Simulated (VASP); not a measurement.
# WC2 (I4/mmm) in VASP: single point with PBEsol

Aim: the single point of WC2 with PBEsol.

Everything below comes from runs of VASP 6.6.1. Logs are shortened: lines on timing, memory, paths and dates and some standing lists are left out, and cuts for length are marked.

### Step 1. The cell of the first run

Symmetry: I4/mmm, No. 139, tetragonal system. The conventional cell has a = 2.808 Å, b = 2.808 Å, c = 6.957 Å, α = 90.00°, β = 90.00°, γ = 90.00°. Within 3.0 Å of C (site symmetry 4mm) lie 9 C at 2.26 to 2.81 Å and 5 W at 2.29 to 2.35 Å. Within 3.0 Å of W (site symmetry 4/mmm) lie 10 C at 2.29 to 2.35 Å and 4 W at 2.81 Å.

### Step 2. Single point, PBEsol

File INCAR:

```
ALGO = Normal
EDIFF = 1E-6
ENCUT = 520
GGA = PS
ISIF = 2
ISMEAR = 0
LASPH = T
LCHARG = F
LREAL = F
LWAVE = F
NBANDS = 18
NELM = 60
PREC = Accurate
SIGMA = 0.1
```

File KPOINTS:

```
k-points
0
Gamma
  8 8 8
```

File POSCAR:

```
WC2
1.0
   -1.4037638986      1.4037638986      3.4787207012
    1.4037638986     -1.4037638986      3.4787207012
    1.4037638986      1.4037638986     -3.4787207012
C W
2 1
Direct
    0.3372308675      0.3372308675      0.0000000000
    0.6627691325      0.6627691325      0.0000000000
    0.0000000000      0.0000000000      0.0000000000
```

Potentials or basis: VASP PAW PBE potentials, release 64 (C, W_sv).

Started as:

```
$ cat potpaw_PBE.64/C/POTCAR potpaw_PBE.64/W_sv/POTCAR > POTCAR
$ mpirun -np 1 vasp_std > vasp.out
```

OUTCAR:

```text
EDIFF = 1E-6
   ENCUT = 520
   GGA = PS
   ISIF = 2
   ISMEAR = 0
   LASPH = T
   LREAL = F
   NELM = 60
   PREC = Accurate

 ion  position               nearest neighbor table
   1  0.337  0.337  0.000-   3 2.29   3 2.29   3 2.29   3 2.29   3 2.35
   2  0.663  0.663  0.000-   3 2.29   3 2.29   3 2.29   3 2.29   3 2.35
   3  0.000  0.000  0.000-   2 2.29   2 2.29   2 2.29   1 2.29   2 2.29   1 2.29   1 2.29   1 2.29
                             1 2.35   2 2.35

  LATTYP: Found a body centered tetragonal cell.
 ALAT       =     2.8075277972
 C/A-ratio  =     2.4781380292

  Lattice vectors:

 A1 = (  -1.4037638986,   1.4037638986,   3.4787207012)
 A2 = (   1.4037638986,  -1.4037638986,   3.4787207012)
 A3 = (   1.4037638986,   1.4037638986,  -3.4787207012)

Analysis of symmetry for initial positions (statically):
=====================================================================
 Subroutine PRICEL returns:
 Original cell was already a primitive cell.

 Routine SETGRP: Setting up the symmetry group for a
 body centered tetragonal supercell.

 Subroutine GETGRP returns: Found 16 space group operations
 (whereof 16 operations were pure point group operations)
 out of a pool of 16 trial point group operations.

The static configuration has the point symmetry D_4h.

Analysis of symmetry for dynamics (positions and initial velocities):
=====================================================================
 Subroutine PRICEL returns:
 Original cell was already a primitive cell.

 Routine SETGRP: Setting up the symmetry group for a
 body centered tetragonal supercell.

 Subroutine GETGRP returns: Found 16 space group operations
 (whereof 16 operations were pure point group operations)
 out of a pool of 16 trial point group operations.

The dynamic configuration has the point symmetry D_4h.

 Subroutine INISYM returns: Found 16 space group operations
 (whereof 16 operations are pure point group operations),
 and found     1 'primitive' translations

----------------------------------------------------------------------------------------

                                     Primitive cell

  volume of cell :      27.4200

  direct lattice vectors                    reciprocal lattice vectors
    -1.403763899  1.403763899  3.478720701     0.000000000  0.356185253  0.143730999
     1.403763899 -1.403763899  3.478720701     0.356185253  0.000000000  0.143730999
     1.403763899  1.403763899 -3.478720701     0.356185253  0.356185253  0.000000000

  length of vectors
     4.005321945  4.005321945  4.005321945     0.384091831  0.384091831  0.503722016

  position of ions in fractional coordinates (direct lattice)
     0.337230867  0.337230867  0.000000000
     0.662769133  0.662769133  0.000000000
     0.000000000  0.000000000  0.000000000

  ion indices of the primitive-cell ions
   primitive index   ion index
                 1           1
                 2           2
                 3           3

----------------------------------------------------------------------------------------

 KPOINTS: k-points

Automatic generation of k-mesh.
 Grid dimensions read from file:
 generate k-points for:    8    8    8

 Generating k-lattice:

  Cartesian coordinates                     Fractional coordinates (reciprocal lattice)
     0.000000000  0.044523157  0.017966375     0.125000000 -0.000000000  0.000000000
     0.044523157  0.000000000  0.017966375    -0.000000000  0.125000000  0.000000000
     0.044523157  0.044523157  0.000000000     0.000000000  0.000000000  0.125000000

  Length of vectors
     0.048011479  0.048011479  0.062965252

  Shift w.r.t. Gamma in fractional coordinates (k-lattice)
     0.000000000  0.000000000  0.000000000

 Subroutine IBZKPT returns following result:
 ===========================================

 Found     59 irreducible k-points:

 Following reciprocal coordinates:
            Coordinates               Weight
  0.000000  0.000000  0.000000      1.000000
  0.125000  0.000000  0.000000      8.000000
  0.250000  0.000000  0.000000      8.000000
  0.375000  0.000000  0.000000      8.000000
  0.500000  0.000000  0.000000      4.000000
  0.125000  0.125000  0.000000      8.000000
[... 16 lines left out ...]
  0.250000  0.125000  0.125000     16.000000
  0.375000  0.125000  0.125000      8.000000
 [... further k-points ...]
   k-points           NKPTS =     59   k-points in BZ     NKDIM =     59   number of bands    NBANDS=     18
   number of dos      NEDOS =    301   number of ions     NIONS =      3
   total plane-waves  NPLWV =  27000
   dimension x,y,z NGX =    30 NGY =   30 NGZ =   30
   dimension x,y,z NGXF=    60 NGYF=   60 NGZF=   60
   ions per type =               2   1
   NGX,Y,Z   is equivalent  to a cutoff of  12.45, 12.45, 12.45 a.u.
   NGXF,Y,Z  is equivalent  to a cutoff of  24.90, 24.90, 24.90 a.u.
 SYSTEM =  unknown system
   PREC   = accura    normal or accurate (medium, high low for compatibility)
   ISTART =      0    job   : 0-new  1-cont  2-samecut
   ICHARG =      2    charge: 1-file 2-atom 10-const
   ISPIN  =      1    spin polarized calculation?
   LNONCOLLINEAR =      F non collinear calculations
   LSORBIT =      F    spin-orbit coupling
   LASPH  =      T    aspherical Exc in radial PAW
   ENCUT  =  520.0 eV  38.22 Ry    6.18 a.u.   7.45  7.45  7.45*2*pi/ulx,y,z
   NELM   =     60;   NELMIN=  2; NELMDL= -5     # of ELM steps
   EDIFF  = 0.1E-05   stopping-criterion for ELM
   LREAL  =      F    real-space projection
   EDIFFG = 0.1E-04   stopping-criterion for IOM
   NSW    =      0    number of steps for IOM
   IBRION =     -1    ionic relax: 0-MD 1-quasi-New 2-CG
   NFREE  =      0    steps in history (QN), initial steepest desc. (CG)
   ISIF   =      2    stress and relaxation
   ISYM   =      2    0-nonsym 1-usesym 2-fastsym
   POTIM  = 0.5000    time-step for ionic-motion
   TEBEG  =    0.0;   TEEND  =   0.0 temperature during run
   PSTRESS=    0.0 pullay stress
   NELECT =      22.0000    total number of electrons
   NUPDOWN=      -1.0000    fix difference up-down
   EMIN   =  10.00;   EMAX   =-10.00  energy-range for DOS
   EFERMI =   0.00;   METHOD = LEGACY
   ISMEAR =     0;   SIGMA  =   0.10  broadening in eV -4-tet -1-fermi 0-gaus
   EFERMI_NEDOS =   21; number of points for ismear=-14 and -15
   IALGO  =     38    algorithm
   IMIX   =      4    mixing-type and parameters
     AMIX     =   0.40;   BMIX     =  1.00
     AMIX_MAG =   1.60;   BMIX_MAG =  1.00
  volume/ion in A,a.u.               =       9.14        61.68
  Fermi-wavevector in a.u.,A,eV,Ry     =   1.521224  2.874696 31.485546  2.314122
  Thomas-Fermi vector in A             =   2.629968
   LORBIT       =      0    0 simple, 1 ext, 2 COOP (PROOUT), +10 PAW based schemes
   GGA     = PS    functional components
   LHFCALC =     F    Hartree Fock is set to
   AEXX    =    0.0000 exact exchange contribution
   IVDW    =     0    specifies the selected vdW correction
   LEPSILON=     F    determine dielectric tensor
   LRPA    =     F    only Hartree local field effects (RPA)
 non-spin polarized calculation
 Gauss-broadening in eV      SIGMA  =   0.10
  energy-cutoff  :      520.00
  volume of cell :       27.42
 maximum number of plane-waves:       765
 NGX is ok and might be reduce to    30
   NGX = 15   NGY = 15   NGZ = 15

 number of electron      22.0000002 magnetization

 Free energy of the ion-electron system (eV)
  ---------------------------------------------------
  ext. energy  EPLUGINS =         0.00000000
  ---------------------------------------------------
  free energy    TOTEN  =       -29.46500619 eV

  energy without entropy =      -29.46068326  energy(sigma->0) =      -29.46284473

 E-fermi :  10.4954     XC(G=0): -13.7903

 val. band max:       10.4470249308   @ k =  -0.3750   0.5000   0.3750
 cond. band min:      10.5155292048   @ k =  -0.3750   0.5000   0.3750
 fundamental gap:      0.0685042740
 Fermi energy:        10.4954348401

 k-point     1 :       0.0000    0.0000    0.0000
  band No.  band energies     occupation
      1     -63.7861      2.00000
      2     -28.0271      2.00000
      3     -27.7099      2.00000
      4     -27.7099      2.00000
      5      -5.5321      2.00000
      6       2.3705      2.00000
[... 10 lines left out ...]
     17      17.3069      0.00000
     18      19.8735      0.00000

 k-point     2 :       0.1250    0.0000    0.0000
  band No.  band energies     occupation
      1     -63.7792      2.00000
      2     -28.0183      2.00000
      3     -27.8314      2.00000
      4     -27.6988      2.00000
      5      -5.1542      2.00000
      6       2.2183      2.00000
[... 10 lines left out ...]
     17      17.4862      0.00000
     18      21.0177      0.00000

 k-point     3 :       0.2500    0.0000    0.0000
  band No.  band energies     occupation
      1     -63.7628      2.00000
      2     -28.1169      2.00000
      3     -27.9960      2.00000
      4     -27.6721      2.00000
      5      -4.1066      2.00000
      6       1.4251      2.00000
[... 10 lines left out ...]
     17      17.7426      0.00000
     18      21.9599      0.00000

 k-point     4 :       0.3750    0.0000    0.0000
  band No.  band energies     occupation
      1     -63.7463      2.00000
      2     -28.3902      2.00000
      3     -27.9743      2.00000
      4     -27.6452      2.00000
      5      -2.6158      2.00000
      6       0.3101      2.00000
[... 375 lines left out ...]
      4     -27.9541      2.00000
      5      -3.1603      2.00000
      6       1.5716      2.00000
[... 10 lines left out ...]
     17      17.3297      0.00000
     18      20.2960      0.00000

 k-point    23 :       0.2500    0.1250    0.1250
  band No.  band energies     occupation
      1     -63.7238      2.00000
      2     -28.3295      2.00000
      3     -28.0265      2.00000
      4     -27.9298      2.00000
      5      -2.0588      2.00000
      6       0.6205      2.00000
[... 10 lines left out ...]
     17      17.7113      0.00000
     18      20.6229      0.00000

 k-point    24 :       0.3750    0.1250    0.1250
  band No.  band energies     occupation
      1     -63.7171      2.00000
      2     -28.4359      2.00000
      3     -28.0115      2.00000
      4     -27.9198      2.00000
      5      -1.2396      2.00000
      6      -0.1730      2.00000
[... 10 lines left out ...]
     17      17.6984      0.00000
     18      21.7023      0.00000

 [... further k-points ...]
[... 5 lines left out ...]
  --------------------------------------------------------------------------------------
  -------------------------------------------------------------------------------------
  Total       -1.4518320     -1.4518320     -4.5285159      0.0000000      0.0000000      0.0000000
  in kB      -84.8319137    -84.8319137   -264.6054530      0.0000000      0.0000000      0.0000000
  external PRESSURE =    -144.7564268 kB  Pullay stress =       0.0000000 kB

 VOLUME and BASIS-vectors are now :
 -----------------------------------------------------------------------------
  energy-cutoff  :      520.00
  volume of cell :       27.42
      direct lattice vectors                 reciprocal lattice vectors
    -1.403763899  1.403763899  3.478720701     0.000000000  0.356185253  0.143730999
     1.403763899 -1.403763899  3.478720701     0.356185253  0.000000000  0.143730999
     1.403763899  1.403763899 -3.478720701     0.356185253  0.356185253  0.000000000

 POSITION                                       TOTAL-FORCE (eV/Angst)
 -----------------------------------------------------------------------------------
      0.00000      0.00000      2.34626         0.000000      0.000000      0.190237
      0.00000      0.00000      4.61118        -0.000000     -0.000000     -0.190237
      0.00000      0.00000      0.00000         0.000000      0.000000     -0.000000
 -----------------------------------------------------------------------------------
    total drift:                               -0.000000      0.000000     -0.000000

  FREE ENERGIE OF THE ION-ELECTRON SYSTEM (eV)
  ---------------------------------------------------
  free  energy   TOTEN  =       -29.4650061883 eV

  energy  without entropy=      -29.4606832649  energy(sigma->0) =      -29.46284473
```

It took 64 s on 1 thread of Intel Xeon 8259CL, shared host; peak memory 0.19 GiB.

Results:

```yaml
Free_energy: -29.4650 eV
Pressure: -14.5 GPa
Largest_force: 0.190 eV/Å
Band_gap_on_the_k_mesh: zero (band 11 reaches 12.59 eV, above the bottom of band 12 at 9.62 eV)
```

Forces on the atoms (eV/Å):
```
C    0.000  0.000  0.190
C    0.000  0.000 -0.190
W    0.000  0.000  0.000
```

Stress tensor (GPa, compression positive):
```
 -8.48   0.00   0.00
  0.00  -8.48   0.00
  0.00   0.00 -26.46
```

Caveat: the k points lie up to 0.40 Å⁻¹ apart; the PAW data sets were made with another functional, which shifts forces and pressure a little; spin-orbit coupling is left out, which moves the levels of the heavy elements.
